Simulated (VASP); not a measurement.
# ZnSe7 (P-43m) in VASP: single point with PBE

Aim: the single point of ZnSe7 with PBE.

Program: VASP 6.6.1. These are calculated values, not measurements. Logs are shortened: lines on timing, memory, paths and dates and some standing lists are left out, and cuts for length are marked.

## (1) The cell of the first run

It takes space group P-43m (No. 215, cubic). Conventional cell: a = 6.298 Å, b = 6.298 Å, c = 6.298 Å, α = 90.00°, β = 90.00°, γ = 90.00°. Within 3.7 Å of Zn (site symmetry -43m) lie 4 Se at 2.80 Å. Within 3.6 Å of Se (site symmetry 3m) lie 3 Se at 2.70 Å and 1 Zn at 2.80 Å. Se (site symmetry -42m) has 4 Se at 2.70 Å within 3.6 Å.

The cell was generated, and may not be a known phase.

## (2) Single point, PBE

Contents of INCAR:

```
SYSTEM = ZnSe7
  PREC = Accurate
  ENCUT = 500
  EDIFF = 1E-6
  ISMEAR = 0
  SIGMA = 0.2
  LREAL = .FALSE.
  LASPH = .TRUE.
  NELM = 120
  ALGO = Normal
  ISIF = 2
  LWAVE = .FALSE.
  LCHARG = .FALSE.
  GGA = PE
  NBANDS = 37
  GGA_COMPAT = .FALSE.
```

Contents of KPOINTS:

```
Automatic mesh
0
G
  3 3 3
  0 0 0
```

Contents of POSCAR:

```
ZnSe7
1.0
    6.2978044831      0.0000000000      0.0000000000
    0.0000000000      6.2978044831      0.0000000000
    0.0000000000      0.0000000000      6.2978044831
Zn Se
1 7
Direct
    0.0000000000      0.0000000000      0.0000000000
    0.2563551087      0.2563551087      0.2563551087
    0.0000000000      0.5000000000      0.5000000000
    0.5000000000      0.5000000000      0.0000000000
    0.5000000000      0.0000000000      0.5000000000
    0.7436448913      0.2563551087      0.7436448913
    0.7436448913      0.7436448913      0.2563551087
    0.2563551087      0.7436448913      0.7436448913
```

Potentials or basis: VASP PAW PBE potentials, release 64 (Zn, Se).

Run with:

```bash
$ cat potpaw_PBE.64/Zn/POTCAR potpaw_PBE.64/Se/POTCAR > POTCAR
$ mpirun -np 1 vasp_std > vasp.out
```

OUTCAR:

```text
SYSTEM = ZnSe7
   PREC = Accurate
   ENCUT = 500
   EDIFF = 1E-6
   ISMEAR = 0
   LREAL = .FALSE.
   LASPH = .TRUE.
   NELM = 120
   ISIF = 2
   GGA = PE

 ion  position               nearest neighbor table
   1  0.000  0.000  0.000-   2 2.80   6 2.80   7 2.80   8 2.80
   2  0.256  0.256  0.256-   3 2.70   4 2.70   5 2.70   1 2.80
   3  0.000  0.500  0.500-   2 2.70   6 2.70   7 2.70   8 2.70
   4  0.500  0.500  0.000-   2 2.70   6 2.70   7 2.70   8 2.70
   5  0.500  0.000  0.500-   2 2.70   6 2.70   7 2.70   8 2.70
   6  0.744  0.256  0.744-   3 2.70   4 2.70   5 2.70   1 2.80
   7  0.744  0.744  0.256-   3 2.70   4 2.70   5 2.70   1 2.80
   8  0.256  0.744  0.744-   3 2.70   4 2.70   5 2.70   1 2.80

  LATTYP: Found a simple cubic cell.
 ALAT       =     6.2978044831

  Lattice vectors:

 A1 = (   6.2978044831,   0.0000000000,   0.0000000000)
 A2 = (   0.0000000000,   6.2978044831,   0.0000000000)
 A3 = (   0.0000000000,   0.0000000000,   6.2978044831)

Analysis of symmetry for initial positions (statically):
=====================================================================
 Subroutine PRICEL returns:
 Original cell was already a primitive cell.

 Routine SETGRP: Setting up the symmetry group for a
 simple cubic supercell.

 Subroutine GETGRP returns: Found 24 space group operations
 (whereof 24 operations were pure point group operations)
 out of a pool of 48 trial point group operations.

The static configuration has the point symmetry T_d .

Analysis of symmetry for dynamics (positions and initial velocities):
=====================================================================
 Subroutine PRICEL returns:
 Original cell was already a primitive cell.

 Routine SETGRP: Setting up the symmetry group for a
 simple cubic supercell.

 Subroutine GETGRP returns: Found 24 space group operations
 (whereof 24 operations were pure point group operations)
 out of a pool of 48 trial point group operations.

The dynamic configuration has the point symmetry T_d .

 Subroutine INISYM returns: Found 24 space group operations
 (whereof 24 operations are pure point group operations),
 and found     1 'primitive' translations

----------------------------------------------------------------------------------------

                                     Primitive cell

[... 85 lines left out ...]
   IBRION =     -1    ionic relax: 0-MD 1-quasi-New 2-CG
   NFREE  =      0    steps in history (QN), initial steepest desc. (CG)
   ISIF   =      2    stress and relaxation
   ISYM   =      2    0-nonsym 1-usesym 2-fastsym
   POTIM  = 0.5000    time-step for ionic-motion
   TEBEG  =    0.0;   TEEND  =   0.0 temperature during run
   PSTRESS=    0.0 pullay stress
   NELECT =      54.0000    total number of electrons
   NUPDOWN=      -1.0000    fix difference up-down
   EMIN   =  10.00;   EMAX   =-10.00  energy-range for DOS
   EFERMI =   0.00;   METHOD = LEGACY
   ISMEAR =     0;   SIGMA  =   0.20  broadening in eV -4-tet -1-fermi 0-gaus
   EFERMI_NEDOS =   21; number of points for ismear=-14 and -15
   IALGO  =     38    algorithm
   IMIX   =      4    mixing-type and parameters
     AMIX     =   0.40;   BMIX     =  1.00
     AMIX_MAG =   1.60;   BMIX_MAG =  1.00
  volume/ion in A,a.u.               =      31.22       210.70
  Fermi-wavevector in a.u.,A,eV,Ry     =   0.982540  1.856731 13.134859  0.965385
  Thomas-Fermi vector in A             =   2.113630
   LORBIT       =      0    0 simple, 1 ext, 2 COOP (PROOUT), +10 PAW based schemes
   GGA     = PE    functional components
   LHFCALC =     F    Hartree Fock is set to
   AEXX    =    0.0000 exact exchange contribution
   IVDW    =     0    specifies the selected vdW correction
   LEPSILON=     F    determine dielectric tensor
   LRPA    =     F    only Hartree local field effects (RPA)
 non-spin polarized calculation
 Gauss-broadening in eV      SIGMA  =   0.20
  energy-cutoff  :      500.00
  volume of cell :      249.79
 maximum number of plane-waves:      6359
 NGX is ok and might be reduce to    48

 number of electron      53.9999995 magnetization

 Free energy of the ion-electron system (eV)
  ---------------------------------------------------
  ext. energy  EPLUGINS =         0.00000000
  ---------------------------------------------------
  free energy    TOTEN  =       -22.96098174 eV

  energy without entropy =      -22.85668064  energy(sigma->0) =      -22.90883119

 E-fermi :   1.8884     XC(G=0):  -8.1613

 val. band max:        1.7716703239   @ k =   0.3333   0.3333   0.3333
 cond. band min:       2.1673329422   @ k =   0.3333   0.3333   0.0000
 fundamental gap:      0.3956626183
 Fermi energy:         1.8883726548

 k-point     1 :       0.0000    0.0000    0.0000
  band No.  band energies     occupation
      1     -13.3530      2.00000
      2     -11.5847      2.00000
      3     -11.5847      2.00000
      4     -11.3568      2.00000
      5     -11.3568      2.00000
      6     -11.3568      2.00000
[... 149 lines left out ...]
     36       6.3763      0.00000
     37       6.3763      0.00000

------------------------ aborting loop because EDIFF is reached ----------------------------------------

  FORCE on cell =-STRESS in cart. coord.  units (eV):
  Direction    XX          YY          ZZ          XY          YZ          ZX
  --------------------------------------------------------------------------------------
  -------------------------------------------------------------------------------------
  Total       -0.4410706     -0.4410706     -0.4410706     -0.0000000     -0.0000000      0.0000000
  in kB       -2.8291190     -2.8291190     -2.8291190     -0.0000000     -0.0000000      0.0000000
  external PRESSURE =      -2.8291190 kB  Pullay stress =       0.0000000 kB

 VOLUME and BASIS-vectors are now :
 -----------------------------------------------------------------------------
  energy-cutoff  :      500.00
  volume of cell :      249.79
      direct lattice vectors                 reciprocal lattice vectors
     6.297804483  0.000000000  0.000000000     0.158785495  0.000000000  0.000000000
     0.000000000  6.297804483  0.000000000     0.000000000  0.158785495  0.000000000
     0.000000000  0.000000000  6.297804483     0.000000000  0.000000000  0.158785495

 POSITION                                       TOTAL-FORCE (eV/Angst)
 -----------------------------------------------------------------------------------
      0.00000      0.00000      0.00000        -0.000000      0.000000      0.000000
      1.61447      1.61447      1.61447         0.005890      0.005890      0.005890
      0.00000      3.14890      3.14890        -0.000000      0.000000      0.000000
      3.14890      3.14890      0.00000        -0.000000      0.000000      0.000000
      3.14890      0.00000      3.14890        -0.000000      0.000000      0.000000
      4.68333      1.61447      4.68333        -0.005890      0.005890     -0.005890
      4.68333      4.68333      1.61447        -0.005890     -0.005890      0.005890
      1.61447      4.68333      4.68333         0.005890     -0.005890     -0.005890
 -----------------------------------------------------------------------------------
    total drift:                               -0.000000     -0.000000     -0.000000

  FREE ENERGIE OF THE ION-ELECTRON SYSTEM (eV)
  ---------------------------------------------------
  free  energy   TOTEN  =       -22.9609817373 eV

  energy  without entropy=      -22.8566806391  energy(sigma->0) =      -22.90883119
```

It took 29 s on 1 thread of Intel Xeon 8481C, shared host; peak memory 0.31 GiB.

Results:

| Quantity | Value |
| --- | --- |
| Free energy | -22.9610 eV |
| Pressure | -0.3 GPa |
| Largest force | 0.010 eV/Å |
| Band gap on the k mesh | zero (filled and empty bands touch) |

Forces on the atoms (eV/Å):
```
Zn   0.000  0.000  0.000
Se   0.006  0.006  0.006
Se   0.000  0.000  0.000
Se   0.000  0.000  0.000
Se   0.000  0.000  0.000
Se  -0.006  0.006 -0.006
Se  -0.006 -0.006  0.006
Se   0.006 -0.006 -0.006
```

Caveat: semilocal functionals underestimate gaps, and a narrow one can read as zero.

The gap in the log of VASP goes by the Fermi energy; the results here count the filled bands.